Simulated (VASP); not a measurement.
# K3TaO3 (R-3m) in VASP: single point with PBE

Aim: the single point of K3TaO3 with PBE.

All numbers are computed with VASP 6.6.1; they aren't measurements. Logs are shortened: lines on timing, memory, paths and dates and some standing lists are left out, and cuts for length are marked.

## 1. The cell of the first run

The structure is trigonal, space group R-3m (No. 166). Conventional cell: a = 6.159 Å, b = 6.159 Å, c = 11.446 Å, α = 90.00°, β = 90.00°, γ = 120.00°. K (site symmetry 3m) has 3 O at 2.26 Å and 1 K at 2.43 Å within 3.0 Å. Within 3.2 Å of K (site symmetry -3m) lie 2 K at 2.43 Å and 6 O at 3.08 Å. Ta (site symmetry -3m) has 6 O at 2.61 Å and 2 K at 3.30 Å within 3.4 Å. O (site symmetry 2/m) has 4 K at 2.26 to 3.08 Å and 2 Ta at 2.61 Å and 4 O at 3.08 Å within 3.1 Å.

The cell was generated, and may not be a known phase.

## 2. Single point, PBE

INCAR

```
ALGO     = Normal         # electronic algorithm
EDIFF    = 1E-6           # SCF threshold, eV
ENCUT    = 600            # plane-wave cutoff, eV
GGA      = PE             # functional
GGA_COMPAT= False        
ISIF     = 2              # what is computed and relaxed
ISMEAR   = 0              # smearing method
LASPH    = True           # aspherical terms in the spheres
LCHARG   = True           # write CHGCAR
LELF     = True           # ELF
LREAL    = False          # projectors in reciprocal space
LVHAR    = True         
LWAVE    = False          # write WAVECAR
NBANDS   = 37             # bands
NELM     = 120            # most SCF steps
PREC     = Accurate       # precision mode
SIGMA    = 0.15           # smearing width, eV
```

KPOINTS

```
k-points
0
Gamma
  3 3 3
```

POSCAR

```
K3TaO3
1.0
    3.0794957959      1.7779477280      3.8153566623
   -3.0794957959      1.7779477280      3.8153566623
    0.0000000000     -3.5558954522      3.8153566641
K Ta O
3 1 3
Direct
    0.7879261656      0.7879261656      0.7879261656
    0.2120738344      0.2120738344      0.2120738344
    0.0000000000      0.0000000000      0.0000000000
    0.5000000000      0.5000000000      0.5000000000
    0.5000000000      0.5000000000      0.0000000000
    0.0000000000      0.5000000000      0.5000000000
    0.5000000000      0.0000000000      0.5000000000
```

Potentials or basis: VASP PAW PBE potentials, release 64 (K_sv, Ta_pv, O).

Run with:

```bash
$ cat potpaw_PBE.64/K_sv/POTCAR potpaw_PBE.64/Ta_pv/POTCAR potpaw_PBE.64/O/POTCAR > POTCAR
$ mpirun -np 1 vasp_std > vasp.out
```

OUTCAR:

```text
EDIFF = 1E-6
   ENCUT = 600
   GGA = PE
   ISIF = 2
   ISMEAR = 0
   LASPH = True
   LREAL = False
   NELM = 120
   PREC = Accurate

 ion  position               nearest neighbor table
   1  0.788  0.788  0.788-   5 2.26   6 2.26   7 2.26   3 2.43   4 3.30   4 3.59   4 3.59   4 3.59
                             2 3.70   2 3.70   2 3.70
   2  0.212  0.212  0.212-   5 2.26   6 2.26   7 2.26   3 2.43   4 3.30   4 3.59   4 3.59   4 3.59
                             1 3.70   1 3.70   1 3.70
   3  0.000  0.000  0.000-   1 2.43   2 2.43
   4  0.500  0.500  0.500-   6 2.61   7 2.61   7 2.61   6 2.61   5 2.61   5 2.61   1 3.30   2 3.30
                             1 3.59   2 3.59   1 3.59   2 3.59   1 3.59   2 3.59
   5  0.500  0.500  0.000-   1 2.26   2 2.26   4 2.61   4 2.61
   6  0.000  0.500  0.500-   1 2.26   2 2.26   4 2.61   4 2.61
   7  0.500  0.000  0.500-   1 2.26   2 2.26   4 2.61   4 2.61

  LATTYP: Found a trigonal (rhomboedric) cell.
 ALAT       =     5.2154902877
 COS(alpha) =     0.3027332678

  Lattice vectors:

 A1 = (   3.0794957959,   1.7779477280,   3.8153566623)
 A2 = (  -3.0794957959,   1.7779477280,   3.8153566623)
 A3 = (   0.0000000000,  -3.5558954522,   3.8153566641)

Analysis of symmetry for initial positions (statically):
=====================================================================
 Subroutine PRICEL returns:
 Original cell was already a primitive cell.

 Routine SETGRP: Setting up the symmetry group for a
 trigonal (rhombohedral) supercell.

 Subroutine GETGRP returns: Found 12 space group operations
 (whereof 12 operations were pure point group operations)
 out of a pool of 12 trial point group operations.

The static configuration has the point symmetry D_3d.

Analysis of symmetry for dynamics (positions and initial velocities):
=====================================================================
 Subroutine PRICEL returns:
 Original cell was already a primitive cell.

 Routine SETGRP: Setting up the symmetry group for a
 trigonal (rhombohedral) supercell.

 Subroutine GETGRP returns: Found 12 space group operations
 (whereof 12 operations were pure point group operations)
 out of a pool of 12 trial point group operations.

The dynamic configuration has the point symmetry D_3d.

 Subroutine INISYM returns: Found 12 space group operations
 (whereof 12 operations are pure point group operations),
 and found     1 'primitive' translations

----------------------------------------------------------------------------------------

                                     Primitive cell

  volume of cell :     125.3386

  direct lattice vectors                    reciprocal lattice vectors
     3.079495796  1.777947728  3.815356662     0.162364242  0.093741039  0.087366231
    -3.079495796  1.777947728  3.815356662    -0.162364242  0.093741039  0.087366231
     0.000000000 -3.555895452  3.815356664     0.000000000 -0.187482077  0.087366232

  length of vectors
     5.215490288  5.215490288  5.215490288     0.206839038  0.206839038  0.206839038

  position of ions in fractional coordinates (direct lattice)
     0.787926166  0.787926166  0.787926166
     0.212073834  0.212073834  0.212073834
     0.000000000  0.000000000  0.000000000
     0.500000000  0.500000000  0.500000000
     0.500000000  0.500000000  1.000000000
     1.000000000  0.500000000  0.500000000
     0.500000000  1.000000000  0.500000000

  ion indices of the primitive-cell ions
   primitive index   ion index
                 1           1
                 2           2
                 3           3
                 4           4
                 5           5
                 6           6
                 7           7

----------------------------------------------------------------------------------------

 KPOINTS: k-points

Automatic generation of k-mesh.
 Grid dimensions read from file:
 generate k-points for:    3    3    3

 Generating k-lattice:

  Cartesian coordinates                     Fractional coordinates (reciprocal lattice)
     0.054121414  0.031247013  0.029122077     0.333333333 -0.000000000  0.000000000
    -0.054121414  0.031247013  0.029122077    -0.000000000  0.333333333  0.000000000
     0.000000000 -0.062494026  0.029122077     0.000000000  0.000000000  0.333333333

  Length of vectors
     0.068946346  0.068946346  0.068946346

  Shift w.r.t. Gamma in fractional coordinates (k-lattice)
     0.000000000  0.000000000  0.000000000

 Subroutine IBZKPT returns following result:
 ===========================================

 Found      6 irreducible k-points:

 Following reciprocal coordinates:
            Coordinates               Weight
  0.000000  0.000000  0.000000      1.000000
  0.333333  0.000000  0.000000      6.000000
  0.333333  0.333333  0.000000      6.000000
 -0.333333  0.333333  0.000000      6.000000
  0.333333  0.333333  0.333333      2.000000
 -0.333333  0.333333  0.333333      6.000000
   k-points           NKPTS =      6   k-points in BZ     NKDIM =      6   number of bands    NBANDS=     37
   number of dos      NEDOS =    301   number of ions     NIONS =      7
   total plane-waves  NPLWV =  74088
   dimension x,y,z NGX =    42 NGY =   42 NGZ =   42
   dimension x,y,z NGXF=    84 NGYF=   84 NGZF=   84
   ions per type =               3   1   3
   NGX,Y,Z   is equivalent  to a cutoff of  13.39, 13.39, 13.39 a.u.
   NGXF,Y,Z  is equivalent  to a cutoff of  26.78, 26.78, 26.78 a.u.
 SYSTEM =  unknown system
   PREC   = accura    normal or accurate (medium, high low for compatibility)
   ISTART =      0    job   : 0-new  1-cont  2-samecut
   ICHARG =      2    charge: 1-file 2-atom 10-const
   ISPIN  =      1    spin polarized calculation?
   LNONCOLLINEAR =      F non collinear calculations
   LSORBIT =      F    spin-orbit coupling
   LASPH  =      T    aspherical Exc in radial PAW
   ENCUT  =  600.0 eV  44.10 Ry    6.64 a.u.  10.42 10.42 10.42*2*pi/ulx,y,z
   NELM   =    120;   NELMIN=  2; NELMDL= -5     # of ELM steps
   EDIFF  = 0.1E-05   stopping-criterion for ELM
   LREAL  =      F    real-space projection
   EDIFFG = 0.1E-04   stopping-criterion for IOM
   NSW    =      0    number of steps for IOM
   IBRION =     -1    ionic relax: 0-MD 1-quasi-New 2-CG
   NFREE  =      0    steps in history (QN), initial steepest desc. (CG)
   ISIF   =      2    stress and relaxation
   ISYM   =      2    0-nonsym 1-usesym 2-fastsym
   POTIM  = 0.5000    time-step for ionic-motion
   TEBEG  =    0.0;   TEEND  =   0.0 temperature during run
   PSTRESS=    0.0 pullay stress
   NELECT =      56.0000    total number of electrons
   NUPDOWN=      -1.0000    fix difference up-down
   EMIN   =  10.00;   EMAX   =-10.00  energy-range for DOS
   EFERMI =   0.00;   METHOD = LEGACY
   ISMEAR =     0;   SIGMA  =   0.15  broadening in eV -4-tet -1-fermi 0-gaus
   EFERMI_NEDOS =   21; number of points for ismear=-14 and -15
   IALGO  =     38    algorithm
   IMIX   =      4    mixing-type and parameters
     AMIX     =   0.40;   BMIX     =  1.00
     AMIX_MAG =   1.60;   BMIX_MAG =  1.00
  volume/ion in A,a.u.               =      17.91       120.83
  Fermi-wavevector in a.u.,A,eV,Ry     =   1.251534  2.365056 21.311299  1.566336
  Thomas-Fermi vector in A             =   2.385477
   LORBIT       =      0    0 simple, 1 ext, 2 COOP (PROOUT), +10 PAW based schemes
   GGA     = PE    functional components
   LHFCALC =     F    Hartree Fock is set to
   AEXX    =    0.0000 exact exchange contribution
   IVDW    =     0    specifies the selected vdW correction
   LEPSILON=     F    determine dielectric tensor
   LRPA    =     F    only Hartree local field effects (RPA)
 non-spin polarized calculation
 Gauss-broadening in eV      SIGMA  =   0.15
  energy-cutoff  :      600.00
  volume of cell :      125.34
 maximum number of plane-waves:      4215
 NGX is ok and might be reduce to    42

 number of electron      55.9999999 magnetization

 Free energy of the ion-electron system (eV)
  ---------------------------------------------------
  ext. energy  EPLUGINS =         0.00000000
  ---------------------------------------------------
  free energy    TOTEN  =       -31.27734929 eV

  energy without entropy =      -31.22930869  energy(sigma->0) =      -31.25332899

 E-fermi :   2.2318     XC(G=0):  -9.6173

 val. band max:        2.1637962626   @ k =   0.3333   0.0000   0.0000
 cond. band min:       2.3038656985   @ k =   0.3333   0.3333   0.0000
 fundamental gap:      0.1400694359
 Fermi energy:         2.2317503245

 k-point     1 :       0.0000    0.0000    0.0000
  band No.  band energies     occupation
      1     -34.1668      2.00000
      2     -34.1668      2.00000
      3     -34.1005      2.00000
      4     -29.1139      2.00000
      5     -27.0419      2.00000
      6     -26.9487      2.00000
[... 29 lines left out ...]
     36       7.6712      0.00000
     37       7.7035      0.00000

 k-point     2 :       0.3333    0.0000    0.0000
  band No.  band energies     occupation
      1     -34.1675      2.00000
      2     -34.1668      2.00000
      3     -34.1012      2.00000
      4     -29.1081      2.00000
      5     -27.0689      2.00000
      6     -26.9283      2.00000
[... 29 lines left out ...]
     36       7.2700      0.00000
     37       7.8472      0.00000

 k-point     3 :       0.3333    0.3333    0.0000
  band No.  band energies     occupation
      1     -34.1676      2.00000
      2     -34.1672      2.00000
      3     -34.1018      2.00000
      4     -29.1030      2.00000
      5     -27.0869      2.00000
      6     -26.9166      2.00000
[... 29 lines left out ...]
     36       7.1518      0.00000
     37       7.4117      0.00000

 k-point     4 :      -0.3333    0.3333    0.0000
  band No.  band energies     occupation
      1     -34.1677      2.00000
      2     -34.1671      2.00000
      3     -34.1018      2.00000
      4     -29.1030      2.00000
      5     -27.0790      2.00000
      6     -26.9246      2.00000
[... 29 lines left out ...]
     36       7.5848      0.00000
     37       7.5926      0.00000

 k-point     5 :       0.3333    0.3333    0.3333
  band No.  band energies     occupation
      1     -34.1676      2.00000
      2     -34.1676      2.00000
      3     -34.1024      2.00000
      4     -29.0984      2.00000
      5     -27.0977      2.00000
      6     -26.9124      2.00000
[... 29 lines left out ...]
     36       7.6635      0.00000
     37       7.6684      0.00000

 k-point     6 :      -0.3333    0.3333    0.3333
  band No.  band energies     occupation
      1     -34.1676      2.00000
      2     -34.1676      2.00000
      3     -34.1024      2.00000
      4     -29.0984      2.00000
      5     -27.0852      2.00000
      6     -26.9248      2.00000
[... 29 lines left out ...]
     36       7.4639      0.00000
     37       7.9702      0.00000

------------------------ aborting loop because EDIFF is reached ----------------------------------------

  FORCE on cell =-STRESS in cart. coord.  units (eV):
  Direction    XX          YY          ZZ          XY          YZ          ZX
  --------------------------------------------------------------------------------------
  -------------------------------------------------------------------------------------
  Total        0.3838634      0.3838634      1.0134398     -0.0000000      0.0000000      0.0000000
  in kB        4.9068440      4.9068440     12.9545864     -0.0000000      0.0000000      0.0000000
  external PRESSURE =       7.5894248 kB  Pullay stress =       0.0000000 kB

 VOLUME and BASIS-vectors are now :
 -----------------------------------------------------------------------------
  energy-cutoff  :      600.00
  volume of cell :      125.34
      direct lattice vectors                 reciprocal lattice vectors
     3.079495796  1.777947728  3.815356662     0.162364242  0.093741039  0.087366231
    -3.079495796  1.777947728  3.815356662    -0.162364242  0.093741039  0.087366231
     0.000000000 -3.555895452  3.815356664     0.000000000 -0.187482077  0.087366232

 POSITION                                       TOTAL-FORCE (eV/Angst)
 -----------------------------------------------------------------------------------
      0.00000      0.00000      9.01866         0.000000      0.000000      0.057091
      0.00000      0.00000      2.42741         0.000000     -0.000000     -0.057091
      0.00000      0.00000      0.00000         0.000000      0.000000      0.000000
      0.00000      0.00000      5.72303         0.000000      0.000000      0.000000
      0.00000      1.77795      3.81536        -0.000000      0.000000      0.000000
     -1.53975     -0.88897      3.81536         0.000000      0.000000      0.000000
      1.53975     -0.88897      3.81536         0.000000      0.000000      0.000000
 -----------------------------------------------------------------------------------
    total drift:                                0.000000     -0.000000      0.000000

  FREE ENERGIE OF THE ION-ELECTRON SYSTEM (eV)
  ---------------------------------------------------
  free  energy   TOTEN  =       -31.2773492887 eV

  energy  without entropy=      -31.2293086876  energy(sigma->0) =      -31.25332899
```

Run time: 60 s. Hardware: 1 thread of Intel Xeon (Emerald Rapids), shared host; peak memory 0.27 GiB.

What came out:

* Free energy: -31.2773 eV
* Pressure: 0.8 GPa
* Largest force: 0.057 eV/Å
* Band gap on the k mesh: zero (bands 28 and 29 overlap by 0.74 eV)

Forces in eV/Å, atoms in the order of the input:
```
K    0.000  0.000  0.057
K    0.000  0.000 -0.057
K    0.000  0.000  0.000
Ta   0.000  0.000  0.000
O    0.000  0.000  0.000
O    0.000  0.000  0.000
O    0.000  0.000  0.000
```

Levels at points of the mesh, in eV from the Fermi level:
```
           k point  band 24  band 25  band 26  band 27  band 28  band 29  band 30  band 31  band 32  band 33
(0.00, 0.00, 0.00)    -1.72    -1.48    -1.47    -1.47    -1.14    -0.33    -0.33     0.74     0.80     0.80
```

Caveat: the k points lie up to 0.43 Å⁻¹ apart, too coarse for converged energies and pressures of a metal; spin-orbit coupling is left out, which moves the levels of the heavy elements.

The gap in the log of VASP goes by the Fermi energy; the results here count the filled bands.